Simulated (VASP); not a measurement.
# Mg8HO8 (a cell with a defect) in VASP: single point with PBE+D3(BJ)

Aim: the single point of Mg8HO8 (a cell with a defect) with PBE+D3(BJ).

Everything below comes from runs of VASP 6.6.1. Logs are shortened: lines on timing, memory, paths and dates and some standing lists are left out, and cuts for length are marked.

## 1. The cell of the first run

The cell holds a defect, 17 atoms: a = 5.552 Å, b = 5.552 Å, c = 5.552 Å, α = 60.00°, β = 60.00°, γ = 60.00°.

## 2. Single point, PBE+D3(BJ)

The input, INCAR:

```
SYSTEM = Mg8HO8
PREC     = Accurate       ! precision mode
ENCUT    = 520            ! plane-wave cutoff, eV
EDIFF    = 1E-6           ! SCF threshold, eV
ISMEAR   = 0              ! smearing method
SIGMA    = 0.05           ! smearing width, eV
LREAL    = .FALSE.        ! projectors in reciprocal space
LASPH    = .TRUE.         ! aspherical terms in the spheres
NELM     = 120            ! most SCF steps
ALGO     = Normal         ! electronic algorithm
ISIF     = 2              ! what is computed and relaxed
LWAVE    = .FALSE.        ! write WAVECAR
LCHARG   = .FALSE.        ! write CHGCAR
GGA      = PE             ! functional
IVDW     = 12             ! dispersion correction
NELECT   = 64.0         
NBANDS   = 46             ! bands
GGA_COMPAT= .FALSE.
```

The input, KPOINTS:

```
regular mesh
0
G
  3 3 3
  0 0 0
```

The input, POSCAR:

```
Mg8HO8
1.0
    0.0000000000      3.9260000000      3.9260000000
    3.9260000000      0.0000000000      3.9260000000
    3.9260000000      3.9260000000      0.0000000000
Mg O H
8 8 1
Direct
   -0.0388804126      0.0021009934      0.0021397096
   -0.0035630413      0.0101646714      0.4963404228
   -0.0035753948      0.4962496179      0.0102822211
    0.0005126083      0.5021916709      0.5022273306
    0.5340435558      0.0020988283      0.0021398370
    0.4985371880     -0.0058537952      0.5081599592
    0.4985410087      0.5080453388     -0.0057491085
    0.4944509679      0.5021934539      0.5022268212
    0.2537371370      0.2533746816      0.2534707081
    0.2474131431      0.2227083546      0.7818056546
    0.2474184921      0.7816833928      0.2228188996
    0.2412792919      0.7508977331      0.7510054763
    0.7388062914      0.2533725166      0.2534675242
    0.7474938869      0.2632277127      0.7411816098
    0.7474894294      0.7411542282      0.2632665563
    0.7562073357      0.7508935303      0.7510022924
    0.2469696893      0.0024633214      0.0028428426
```

Potentials or basis: VASP PAW PBE potentials, release 64 (Mg, O, H).

On the command line:

```
$ cat potpaw_PBE.64/Mg/POTCAR potpaw_PBE.64/O/POTCAR potpaw_PBE.64/H/POTCAR > POTCAR
$ mpirun -np 1 vasp_std > vasp.out
```

OUTCAR:

```text
SYSTEM = Mg8HO8
   PREC = Accurate
   ENCUT = 520
   EDIFF = 1E-6
   ISMEAR = 0
   LREAL = .FALSE.
   LASPH = .TRUE.
   NELM = 120
   ISIF = 2
   GGA = PE
   IVDW = 12
   NELECT = 64.0
 IVDW          = 12

 ion  position               nearest neighbor table
   1  0.961  0.002  0.002-  17 1.59  15 1.87  14 1.87  12 1.98  13 1.98  10 2.01  11 2.01   5 2.37
                             2 2.69   3 2.69   7 2.70   6 2.70   4 2.78   4 2.78   6 2.87   7 2.87
   2  0.996  0.010  0.496-  14 1.95  16 1.96  12 1.96  13 1.97   9 1.97  11 1.97   5 2.69   1 2.69
                             3 2.70   8 2.76   4 2.76   6 2.78   6 2.78   4 2.79   8 2.79   3 2.85
   3  0.996  0.496  0.010-  15 1.95  16 1.96  12 1.96  13 1.97   9 1.97  10 1.97   5 2.69   1 2.69
                             2 2.70   8 2.76   4 2.76   7 2.78   7 2.78   4 2.79   8 2.79   2 2.85
   4  0.001  0.502  0.502-  14 1.93  15 1.93  16 1.95   9 1.95  11 2.07  10 2.07   8 2.74   3 2.76
                             6 2.76   7 2.76   2 2.76   1 2.78   1 2.78   2 2.79   7 2.79   6 2.79
   5  0.534  0.002  0.002-  17 1.59  15 1.87  14 1.87  16 1.98   9 1.98  10 2.01  11 2.01   1 2.37
                             2 2.69   3 2.69   7 2.70   6 2.70   8 2.78   8 2.78   6 2.87   7 2.87
   6  0.499  0.994  0.508-  15 1.95   9 1.96  13 1.96  12 1.97  16 1.97  10 1.98   5 2.70   1 2.70
                             7 2.70   8 2.76   4 2.76   2 2.78   2 2.78   4 2.79   8 2.79   7 2.85
   7  0.499  0.508  0.994-  14 1.95   9 1.96  13 1.96  12 1.97  16 1.97  11 1.98   5 2.70   1 2.70
                             6 2.70   8 2.76   4 2.76   3 2.78   3 2.78   4 2.79   8 2.79   6 2.85
   8  0.494  0.502  0.502-  14 1.93  15 1.93  12 1.95  13 1.95  11 2.07  10 2.07   4 2.74   3 2.76
                             6 2.76   7 2.76   2 2.76   5 2.78   5 2.78   2 2.79   7 2.79   6 2.79
   9  0.254  0.253  0.253-   4 1.95   7 1.96   6 1.96   3 1.97   2 1.97   5 1.98
  10  0.247  0.223  0.782-  17 1.23   3 1.97   6 1.98   1 2.01   5 2.01   4 2.07   8 2.07
  11  0.247  0.782  0.223-  17 1.22   2 1.97   7 1.98   1 2.01   5 2.01   4 2.07   8 2.07
  12  0.241  0.751  0.751-   8 1.95   3 1.96   2 1.96   6 1.97   7 1.97   1 1.98
  13  0.739  0.253  0.253-   8 1.95   7 1.96   6 1.96   3 1.97   2 1.97   1 1.98
  14  0.747  0.263  0.741-   5 1.87   1 1.87   4 1.93   8 1.93   7 1.95   2 1.95
  15  0.747  0.741  0.263-   5 1.87   1 1.87   4 1.93   8 1.93   6 1.95   3 1.95
  16  0.756  0.751  0.751-   4 1.95   3 1.96   2 1.96   6 1.97   7 1.97   5 1.98
  17  0.247  0.002  0.003-  11 1.22  10 1.23   1 1.59   5 1.59

  LATTYP: Found a face centered cubic cell.
 ALAT       =     7.8520000000

  Lattice vectors:

 A1 = (   0.0000000000,   3.9260000000,   3.9260000000)
 A2 = (   3.9260000000,   0.0000000000,   3.9260000000)
 A3 = (   3.9260000000,   3.9260000000,   0.0000000000)

Analysis of symmetry for initial positions (statically):
=====================================================================
 Subroutine PRICEL returns:
 Original cell was already a primitive cell.

 Routine SETGRP: Setting up the symmetry group for a
 face centered cubic supercell.

 Subroutine GETGRP returns: Found  1 space group operations
 (whereof  1 operations were pure point group operations)
 out of a pool of 48 trial point group operations.

The static configuration has the point symmetry C_1 .

Analysis of symmetry for dynamics (positions and initial velocities):
=====================================================================
 Subroutine PRICEL returns:
 Original cell was already a primitive cell.

 Routine SETGRP: Setting up the symmetry group for a
 face centered cubic supercell.

 Subroutine GETGRP returns: Found  1 space group operations
 (whereof  1 operations were pure point group operations)
 out of a pool of 48 trial point group operations.

The dynamic configuration has the point symmetry C_1 .

 Subroutine INISYM returns: Found  1 space group operations
 (whereof  1 operations are pure point group operations),
 and found     1 'primitive' translations

----------------------------------------------------------------------------------------

                                     Primitive cell

  volume of cell :     121.0266

  direct lattice vectors                    reciprocal lattice vectors
     0.000000000  3.926000000  3.926000000    -0.127356088  0.127356088  0.127356088
     3.926000000  0.000000000  3.926000000     0.127356088 -0.127356088  0.127356088
     3.926000000  3.926000000  0.000000000     0.127356088  0.127356088 -0.127356088

  length of vectors
     5.552202446  5.552202446  5.552202446     0.220587214  0.220587214  0.220587214

  position of ions in fractional coordinates (direct lattice)
     0.961119587  0.002100993  0.002139710
     0.996436959  0.010164671  0.496340423
     0.996424605  0.496249618  0.010282221
     0.000512608  0.502191671  0.502227331
     0.534043556  0.002098828  0.002139837
     0.498537188  0.994146205  0.508159959
[... 9 lines left out ...]
     0.756207336  0.750893530  0.751002292
     0.246969689  0.002463321  0.002842843

  ion indices of the primitive-cell ions
   primitive index   ion index
                 1           1
                 2           2
                 3           3
                 4           4
                 5           5
                 6           6
[... 9 lines left out ...]
                16          16
                17          17

----------------------------------------------------------------------------------------

 KPOINTS: regular mesh

Automatic generation of k-mesh.
 Grid dimensions read from file:
 generate k-points for:    3    3    3

 Generating k-lattice:

  Cartesian coordinates                     Fractional coordinates (reciprocal lattice)
    -0.042452029  0.042452029  0.042452029     0.333333333  0.000000000  0.000000000
     0.042452029 -0.042452029  0.042452029     0.000000000  0.333333333  0.000000000
     0.042452029  0.042452029 -0.042452029     0.000000000  0.000000000  0.333333333

  Length of vectors
     0.073529071  0.073529071  0.073529071

  Shift w.r.t. Gamma in fractional coordinates (k-lattice)
     0.000000000  0.000000000  0.000000000

 Subroutine IBZKPT returns following result:
 ===========================================

 Found     14 irreducible k-points:

 Following reciprocal coordinates:
            Coordinates               Weight
  0.000000  0.000000  0.000000      1.000000
  0.333333  0.000000  0.000000      2.000000
  0.000000  0.333333  0.000000      2.000000
  0.000000  0.000000  0.333333      2.000000
  0.333333  0.333333  0.333333      2.000000
  0.333333  0.333333  0.000000      2.000000
  0.000000  0.333333  0.333333      2.000000
  0.333333  0.000000  0.333333      2.000000
 -0.333333  0.333333  0.000000      2.000000
  0.000000 -0.333333  0.333333      2.000000
  0.333333  0.000000 -0.333333      2.000000
  0.333333  0.333333 -0.333333      2.000000
 -0.333333  0.333333 -0.333333      2.000000
  0.333333 -0.333333 -0.333333      2.000000
   k-points           NKPTS =     14   k-points in BZ     NKDIM =     14   number of bands    NBANDS=     46
   number of dos      NEDOS =    301   number of ions     NIONS =     17
   total plane-waves  NPLWV =  74088
   dimension x,y,z NGX =    42 NGY =   42 NGZ =   42
   dimension x,y,z NGXF=    84 NGYF=   84 NGZF=   84
   ions per type =               8   8   1
   NGX,Y,Z   is equivalent  to a cutoff of  12.58, 12.58, 12.58 a.u.
   NGXF,Y,Z  is equivalent  to a cutoff of  25.15, 25.15, 25.15 a.u.
 SYSTEM =  Mg8HO8
   PREC   = accura    normal or accurate (medium, high low for compatibility)
   ISTART =      0    job   : 0-new  1-cont  2-samecut
   ICHARG =      2    charge: 1-file 2-atom 10-const
   ISPIN  =      1    spin polarized calculation?
   LNONCOLLINEAR =      F non collinear calculations
   LSORBIT =      F    spin-orbit coupling
   LASPH  =      T    aspherical Exc in radial PAW
   ENCUT  =  520.0 eV  38.22 Ry    6.18 a.u.  10.32 10.32 10.32*2*pi/ulx,y,z
   NELM   =    120;   NELMIN=  2; NELMDL= -5     # of ELM steps
   EDIFF  = 0.1E-05   stopping-criterion for ELM
   LREAL  =      F    real-space projection
   EDIFFG = 0.1E-04   stopping-criterion for IOM
   NSW    =      0    number of steps for IOM
   IBRION =     -1    ionic relax: 0-MD 1-quasi-New 2-CG
   NFREE  =      0    steps in history (QN), initial steepest desc. (CG)
   ISIF   =      2    stress and relaxation
   ISYM   =      2    0-nonsym 1-usesym 2-fastsym
   POTIM  = 0.5000    time-step for ionic-motion
   TEBEG  =    0.0;   TEEND  =   0.0 temperature during run
   PSTRESS=    0.0 pullay stress
   NELECT =      64.0000    total number of electrons
   NUPDOWN=      -1.0000    fix difference up-down
   EMIN   =  10.00;   EMAX   =-10.00  energy-range for DOS
   EFERMI =   0.00;   METHOD = LEGACY
   ISMEAR =     0;   SIGMA  =   0.05  broadening in eV -4-tet -1-fermi 0-gaus
   EFERMI_NEDOS =   21; number of points for ismear=-14 and -15
   IALGO  =     38    algorithm
   IMIX   =      4    mixing-type and parameters
     AMIX     =   0.40;   BMIX     =  1.00
     AMIX_MAG =   1.60;   BMIX_MAG =  1.00
  volume/ion in A,a.u.               =       7.12        48.04
  Fermi-wavevector in a.u.,A,eV,Ry     =   1.323857  2.501728 23.845548  1.752598
  Thomas-Fermi vector in A             =   2.453435
   LORBIT       =      0    0 simple, 1 ext, 2 COOP (PROOUT), +10 PAW based schemes
   GGA     = PE    functional components
   LHFCALC =     F    Hartree Fock is set to
   AEXX    =    0.0000 exact exchange contribution
   IVDW    =    12    specifies the selected vdW correction
   LEPSILON=     F    determine dielectric tensor
   LRPA    =     F    only Hartree local field effects (RPA)
 non-spin polarized calculation
 Gauss-broadening in eV      SIGMA  =   0.05
  energy-cutoff  :      520.00
  volume of cell :      121.03
 maximum number of plane-waves:      3287
 NGX is ok and might be reduce to    42

 number of electron      64.0000001 magnetization

 Free energy of the ion-electron system (eV)
  ---------------------------------------------------
  ext. energy  EPLUGINS =         0.00000000
  ---------------------------------------------------
  free energy    TOTEN  =       -98.01485921 eV

  energy without entropy =      -98.01485921  energy(sigma->0) =      -98.01485921

 E-fermi :   5.3234     XC(G=0): -12.1064

 val. band max:        5.0824277869   @ k =   0.0000   0.0000   0.0000
 cond. band min:      11.2476127302   @ k =   0.0000   0.0000   0.0000
 fundamental gap:      6.1651849433
 Fermi energy:         5.3234058207

 k-point     1 :       0.0000    0.0000    0.0000
  band No.  band energies     occupation
      1     -14.5121      2.00000
      2     -12.4795      2.00000
      3     -12.4167      2.00000
      4     -11.4004      2.00000
      5     -11.1894      2.00000
      6     -11.1676      2.00000
[... 36 lines left out ...]
     43      17.7783      0.00000
     44      18.8042      0.00000
[... 569 lines left out ...]
      3     -12.2831      2.00000
      4     -11.8300      2.00000
      5     -11.4174      2.00000
      6     -11.2929      2.00000
[... 36 lines left out ...]
     43      17.3717      0.00000
     44      17.8925      0.00000
 [bands above 44 left out]

------------------------ aborting loop because EDIFF is reached ----------------------------------------

 Edisp (eV)   -6.05548

 E8    (eV) :    -2.3547

  FORCE on cell =-STRESS in cart. coord.  units (eV):
  Direction    XX          YY          ZZ          XY          YZ          ZX
  --------------------------------------------------------------------------------------
  -------------------------------------------------------------------------------------
  Total      29.94989    34.57474    34.57472     0.00002     7.77463     0.00018
  in kB     396.48328   457.70816   457.70792     0.00022   102.92226     0.00242
  external pressure =      437.30 kB  Pullay stress =        0.00 kB

 VOLUME and BASIS-vectors are now :
 -----------------------------------------------------------------------------
  energy-cutoff  :      520.00
  volume of cell :      121.03
      direct lattice vectors                 reciprocal lattice vectors
     0.000000000  3.926000000  3.926000000    -0.127356088  0.127356088  0.127356088
     3.926000000  0.000000000  3.926000000     0.127356088 -0.127356088  0.127356088
     3.926000000  3.926000000  0.000000000     0.127356088  0.127356088 -0.127356088

 POSITION                                       TOTAL-FORCE (eV/Angst)
 -----------------------------------------------------------------------------------
      0.01665      3.78176      3.78160         0.001360     -0.032715     -0.028958
      1.98854      5.86064      3.95192         0.023944     -0.000142      0.000646
      1.98864      3.95233      5.86024         0.018547     -0.000020      0.000430
      3.94335      1.97376      1.97362        -0.000796     -0.014941     -0.020044
      0.01664      2.10506      2.10489         0.001445      0.020586      0.024394
      5.89805      3.95229      5.86028        -0.016856      0.000935     -0.000493
[... 9 lines left out ...]
      5.89644      5.91730      5.91688         0.006442     -0.002674     -0.001786
      0.02083      0.98076      0.97927        -0.002710      0.009503      0.005738
 -----------------------------------------------------------------------------------
    total drift:                               -0.000966     -0.000040     -0.000004

  FREE ENERGIE OF THE ION-ELECTRON SYSTEM (eV)
  ---------------------------------------------------
  free  energy   TOTEN  =      -104.0703352285 eV

  energy  without entropy=     -104.0703352285  energy(sigma->0) =     -104.07033523
```

Wall time 2.4 min (1 thread of Intel Xeon (Emerald Rapids), shared host); peak memory 0.29 GiB.

What came out:

```
Free energy                : -104.0703 eV
Largest force              : 0.054 eV/Å
Dispersion energy per atom : -0.356 eV
```

Forces in eV/Å, atoms in the order of the input:
```
Mg   0.001 -0.033 -0.029
Mg   0.024  0.000  0.001
Mg   0.019  0.000  0.000
Mg  -0.001 -0.015 -0.020
Mg   0.001  0.021  0.024
Mg  -0.017  0.001  0.000
Mg  -0.020 -0.001  0.002
Mg  -0.001  0.020  0.015
O   -0.003 -0.002 -0.002
O   -0.003 -0.037  0.039
O   -0.002  0.037 -0.034
O    0.005  0.001  0.002
O   -0.002  0.002  0.001
O   -0.003 -0.013  0.012
O   -0.002  0.013 -0.014
O    0.006 -0.003 -0.002
H   -0.003  0.010  0.006
```

Levels at points of the mesh, in eV from the Fermi level:
| k point | band 30 | band 31 | band 32 | band 33 | band 34 | band 35 |
| --- | --- | --- | --- | --- | --- | --- |
| (0.00, 0.00, 0.00) | -0.30 | -0.28 | -0.24 | 5.92 | 7.85 | 8.81 |

Caveat: the k points lie up to 0.46 Å⁻¹ apart; the cell carries a net charge on a neutralising background, which shifts energy and pressure; the cell is charged against a uniform background, so pressure and absolute levels hang on convention.
